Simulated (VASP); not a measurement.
# ZrS2 in VASP: single point with PBE

Aim: the single point of ZrS2 with PBE.

Program: VASP 6.6.1. These are calculated values, not measurements. Logs are shortened: lines on timing, memory, paths and dates and some standing lists are left out, and cuts for length are marked.

**1. The cell of the first run**

The cell holds a slab with vacuum, 3 atoms: a = 3.641 Å, b = 3.641 Å, c = 23.980 Å, α = 90.00°, β = 90.00°, γ = 120.00°.

**2. Single point, PBE**

INCAR reads:

```
  ALGO = Normal
  DIPOL = 0.5 0.5 0.622
  EDIFF = 1E-6
  ENCUT = 400
  GGA = PE
  GGA_COMPAT = F
  IDIPOL = 3
  ISIF = 2
  ISMEAR = 0
  LASPH = T
  LCHARG = F
  LDIPOL = T
  LREAL = F
  LWAVE = F
  NBANDS = 19
  NELM = 120
  NELMDL = -8
  PREC = Accurate
  SIGMA = 0.04
```

KPOINTS reads:

```
k-points
0
Gamma
  12 12 1
```

POSCAR reads:

```
ZrS2
1.0
    3.6412541697      0.0000000000      0.0000000000
   -1.8206270848      3.1534186126      0.0000000000
    0.0000000000      0.0000000000     23.9800000000
S Zr
2 1
Direct
    0.3333333333      0.6666666667      0.5608728331
    0.6666666667      0.3333333333      0.6826561040
    0.0000000000      0.0000000000      0.6217575492
```

Potentials or basis: VASP PAW PBE potentials, release 64 (S, Zr_sv).

Launch:

```console
$ cat potpaw_PBE.64/S/POTCAR potpaw_PBE.64/Zr_sv/POTCAR > POTCAR
$ mpirun -np 1 vasp_std > vasp.out
```

OUTCAR:

```text
EDIFF = 1E-6
   ENCUT = 400
   GGA = PE
   ISIF = 2
   ISMEAR = 0
   LASPH = T
   LREAL = F
   NELM = 120
   NELMDL = -8
   PREC = Accurate

 ion  position               nearest neighbor table
   1  0.333  0.667  0.561-   3 2.56   3 2.56   3 2.56
   2  0.667  0.333  0.683-   3 2.56   3 2.56   3 2.56
   3  0.000  0.000  0.622-   1 2.56   1 2.56   1 2.56   2 2.56   2 2.56   2 2.56

  LATTYP: Found a hexagonal cell.
 ALAT       =     3.6412541697
 C/A-ratio  =     6.5856429907

  Lattice vectors:

 A1 = (   3.6412541697,   0.0000000000,   0.0000000000)
 A2 = (  -1.8206270848,   3.1534186126,   0.0000000000)
 A3 = (   0.0000000000,   0.0000000000,  23.9800000000)

Analysis of symmetry for initial positions (statically):
=====================================================================
 Subroutine PRICEL returns:
 Original cell was already a primitive cell.

 Routine SETGRP: Setting up the symmetry group for a
 hexagonal supercell.

 Subroutine GETGRP returns: Found  6 space group operations
 (whereof  6 operations were pure point group operations)
 out of a pool of 24 trial point group operations.

The static configuration has the point symmetry C_3v.

Analysis of symmetry for dynamics (positions and initial velocities):
=====================================================================
 Subroutine PRICEL returns:
 Original cell was already a primitive cell.

 Routine SETGRP: Setting up the symmetry group for a
 hexagonal supercell.

 Subroutine GETGRP returns: Found  6 space group operations
 (whereof  6 operations were pure point group operations)
 out of a pool of 24 trial point group operations.

The dynamic configuration has the point symmetry C_3v.

 Subroutine INISYM returns: Found  6 space group operations
 (whereof  6 operations are pure point group operations),
 and found     1 'primitive' translations

----------------------------------------------------------------------------------------

                                     Primitive cell

  volume of cell :     275.3479

  direct lattice vectors                    reciprocal lattice vectors
     3.641254170  0.000000000  0.000000000     0.274630650  0.158558080  0.000000000
    -1.820627085  3.153418613  0.000000000     0.000000000  0.317116160  0.000000000
     0.000000000  0.000000000 23.980000000     0.000000000  0.000000000  0.041701418

  length of vectors
     3.641254170  3.641254170 23.980000000     0.317116160  0.317116160  0.041701418

  position of ions in fractional coordinates (direct lattice)
     0.333333333  0.666666667  0.560872833
     0.666666667  0.333333333  0.682656104
     0.000000000  0.000000000  0.621757549

  ion indices of the primitive-cell ions
   primitive index   ion index
                 1           1
                 2           2
                 3           3

----------------------------------------------------------------------------------------

 KPOINTS: k-points

Automatic generation of k-mesh.
 Grid dimensions read from file:
 generate k-points for:   12   12    1

 Generating k-lattice:

  Cartesian coordinates                     Fractional coordinates (reciprocal lattice)
     0.022885888  0.013213173  0.000000000     0.083333333  0.000000000  0.000000000
     0.000000000  0.026426347  0.000000000     0.000000000  0.083333333  0.000000000
     0.000000000  0.000000000  0.041701418     0.000000000  0.000000000  1.000000000

  Length of vectors
     0.026426347  0.026426347  0.041701418

  Shift w.r.t. Gamma in fractional coordinates (k-lattice)
     0.000000000  0.000000000  0.000000000

 Subroutine IBZKPT returns following result:
 ===========================================

 Found     19 irreducible k-points:

 Following reciprocal coordinates:
            Coordinates               Weight
  0.000000  0.000000  0.000000      1.000000
  0.083333 -0.000000  0.000000      6.000000
  0.166667 -0.000000  0.000000      6.000000
  0.250000  0.000000  0.000000      6.000000
  0.333333  0.000000  0.000000      6.000000
  0.416667  0.000000  0.000000      6.000000
[... 11 lines left out ...]
  0.333333  0.250000  0.000000     12.000000
  0.333333  0.333333  0.000000      2.000000
   k-points           NKPTS =     19   k-points in BZ     NKDIM =     19   number of bands    NBANDS=     19
   number of dos      NEDOS =    301   number of ions     NIONS =      3
   total plane-waves  NPLWV =  92160
   dimension x,y,z NGX =    24 NGY =   24 NGZ =  160
   dimension x,y,z NGXF=    48 NGYF=   48 NGZF=  320
   ions per type =               2   1
   NGX,Y,Z   is equivalent  to a cutoff of  10.96, 10.96, 11.09 a.u.
   NGXF,Y,Z  is equivalent  to a cutoff of  21.91, 21.91, 22.18 a.u.
 SYSTEM =  unknown system
   PREC   = accura    normal or accurate (medium, high low for compatibility)
   ISTART =      0    job   : 0-new  1-cont  2-samecut
   ICHARG =      2    charge: 1-file 2-atom 10-const
   ISPIN  =      1    spin polarized calculation?
   LNONCOLLINEAR =      F non collinear calculations
   LSORBIT =      F    spin-orbit coupling
   LASPH  =      T    aspherical Exc in radial PAW
   ENCUT  =  400.0 eV  29.40 Ry    5.42 a.u.   5.94  5.94 39.11*2*pi/ulx,y,z
   NELM   =    120;   NELMIN=  2; NELMDL= -8     # of ELM steps
   EDIFF  = 0.1E-05   stopping-criterion for ELM
   LREAL  =      F    real-space projection
   EDIFFG = 0.1E-04   stopping-criterion for IOM
   NSW    =      0    number of steps for IOM
   IBRION =     -1    ionic relax: 0-MD 1-quasi-New 2-CG
   NFREE  =      0    steps in history (QN), initial steepest desc. (CG)
   ISIF   =      2    stress and relaxation
   ISYM   =      2    0-nonsym 1-usesym 2-fastsym
   POTIM  = 0.5000    time-step for ionic-motion
   TEBEG  =    0.0;   TEEND  =   0.0 temperature during run
   PSTRESS=    0.0 pullay stress
   NELECT =      24.0000    total number of electrons
   NUPDOWN=      -1.0000    fix difference up-down
   EMIN   =  10.00;   EMAX   =-10.00  energy-range for DOS
   EFERMI =   0.00;   METHOD = LEGACY
   ISMEAR =     0;   SIGMA  =   0.04  broadening in eV -4-tet -1-fermi 0-gaus
   EFERMI_NEDOS =   21; number of points for ismear=-14 and -15
   IALGO  =     38    algorithm
   IMIX   =      4    mixing-type and parameters
     AMIX     =   0.40;   BMIX     =  1.00
     AMIX_MAG =   1.60;   BMIX_MAG =  1.00
  volume/ion in A,a.u.               =      91.78       619.38
  Fermi-wavevector in a.u.,A,eV,Ry     =   0.725857  1.371672  7.168488  0.526869
  Thomas-Fermi vector in A             =   1.816685
   LORBIT       =      0    0 simple, 1 ext, 2 COOP (PROOUT), +10 PAW based schemes
   GGA     = PE    functional components
   LHFCALC =     F    Hartree Fock is set to
   AEXX    =    0.0000 exact exchange contribution
   IVDW    =     0    specifies the selected vdW correction
   LEPSILON=     F    determine dielectric tensor
   LRPA    =     F    only Hartree local field effects (RPA)
 non-spin polarized calculation
 Gauss-broadening in eV      SIGMA  =   0.04
  energy-cutoff  :      400.00
  volume of cell :      275.35
 maximum number of plane-waves:      5052
 NGX is ok and might be reduce to    24
   NGX = 11   NGY = 11   NGZ = 79

 number of electron      24.0000003 magnetization

 dipolmoment           0.000000      0.000000      0.000067 electrons x Angstroem

 Free energy of the ion-electron system (eV)
  ---------------------------------------------------
  ext. energy  EPLUGINS =         0.00000000
  ---------------------------------------------------
  free energy    TOTEN  =       -21.42314423 eV

  energy without entropy =      -21.42314423  energy(sigma->0) =      -21.42314423

 E-fermi :  -3.3471     XC(G=0):  -2.7708

 val. band max:       -3.6826570596   @ k =   0.0000   0.0000   0.0000
 cond. band min:      -2.5990266122   @ k =   0.5000   0.0000   0.0000
 fundamental gap:      1.0836304474
 Fermi energy:        -3.3470548968

 k-point     1 :       0.0000    0.0000    0.0000
  band No.  band energies     occupation
      1     -52.5318      2.00000
      2     -30.6024      2.00000
      3     -30.4403      2.00000
      4     -30.4403      2.00000
      5     -16.1411      2.00000
      6     -14.9892      2.00000
[... 11 lines left out ...]
     18       1.8564      0.00000
     19       2.3153      0.00000

 k-point     2 :       0.0833   -0.0000    0.0000
  band No.  band energies     occupation
      1     -52.5304      2.00000
      2     -30.5983      2.00000
      3     -30.4596      2.00000
      4     -30.4444      2.00000
      5     -16.0684      2.00000
      6     -14.9992      2.00000
[... 11 lines left out ...]
     18       2.0604      0.00000
     19       2.4615      0.00000

 k-point     3 :       0.1667   -0.0000    0.0000
  band No.  band energies     occupation
      1     -52.5265      2.00000
      2     -30.5870      2.00000
      3     -30.5118      2.00000
      4     -30.4556      2.00000
      5     -15.8664      2.00000
      6     -15.0247      2.00000
[... 11 lines left out ...]
     18       2.5360      0.00000
     19       2.8355      0.00000

 k-point     4 :       0.2500    0.0000    0.0000
  band No.  band energies     occupation
      1     -52.5213      2.00000
      2     -30.5849      2.00000
      3     -30.5687      2.00000
      4     -30.4710      2.00000
      5     -15.5887      2.00000
      6     -15.0465      2.00000
[... 297 lines left out ...]
     18       4.3886      0.00000
     19       4.4751      0.00000

 k-point    18 :       0.3333    0.2500    0.0000
  band No.  band energies     occupation
      1     -52.5089      2.00000
      2     -30.6681      2.00000
      3     -30.5863      2.00000
      4     -30.5338      2.00000
      5     -15.0528      2.00000
      6     -14.8947      2.00000
[... 11 lines left out ...]
     18       4.5186      0.00000
     19       4.8008      0.00000

 k-point    19 :       0.3333    0.3333    0.0000
  band No.  band energies     occupation
      1     -52.5082      2.00000
      2     -30.6329      2.00000
      3     -30.6328      2.00000
      4     -30.5319      2.00000
      5     -14.9543      2.00000
      6     -14.9532      2.00000
[... 11 lines left out ...]
     18       4.9266      0.00000
     19       5.4150      0.00000

------------------------ aborting loop because EDIFF is reached ----------------------------------------

 vacuum level on the upper side and lower side of the slab       (xc-potential included)        -0.087        -0.088

  FORCE on cell =-STRESS in cart. coord.  units (eV):
  Direction    XX          YY          ZZ          XY          YZ          ZX
  --------------------------------------------------------------------------------------
  -------------------------------------------------------------------------------------
  Total        0.9360131      0.9360131      0.2672263      0.0000000     -0.0000000      0.0000000
  in kB        5.4464145      5.4464145      1.5549196      0.0000000     -0.0000000      0.0000000
  external PRESSURE =       4.1492495 kB  Pullay stress =       0.0000000 kB

 VOLUME and BASIS-vectors are now :
 -----------------------------------------------------------------------------
  energy-cutoff  :      400.00
  volume of cell :      275.35
      direct lattice vectors                 reciprocal lattice vectors
     3.641254170  0.000000000  0.000000000     0.274630650  0.158558080  0.000000000
    -1.820627085  3.153418613  0.000000000     0.000000000  0.317116160  0.000000000
     0.000000000  0.000000000 23.980000000     0.000000000  0.000000000  0.041701418

 POSITION                                       TOTAL-FORCE (eV/Angst)
 -----------------------------------------------------------------------------------
     -0.00000      2.10228     13.44973         0.000000      0.000000     -0.108148
      1.82063      1.05114     16.37009         0.000000      0.000000      0.105423
      0.00000      0.00000     14.90975        -0.000000     -0.000000      0.002725
 -----------------------------------------------------------------------------------
    total drift:                                0.000000     -0.000000     -0.000079

  FREE ENERGIE OF THE ION-ELECTRON SYSTEM (eV)
  ---------------------------------------------------
  free  energy   TOTEN  =       -21.4231442315 eV

  energy  without entropy=      -21.4231442315  energy(sigma->0) =      -21.42314423

 vacuum level on the upper side and lower side of the slab         2.600         2.598
```

Run time: 81 s. Hardware: 1 thread of Intel Xeon 8481C, shared host; peak memory 0.31 GiB.

What came out:

* Free energy: -21.4231 eV
* Largest force: 0.108 eV/Å
* Band gap on the k mesh: 1.08 eV (least direct gap 1.68 eV)

Forces in eV/Å, atoms in the order of the input:
```
S    0.000  0.000 -0.108
S    0.000  0.000  0.105
Zr   0.000  0.000  0.003
```
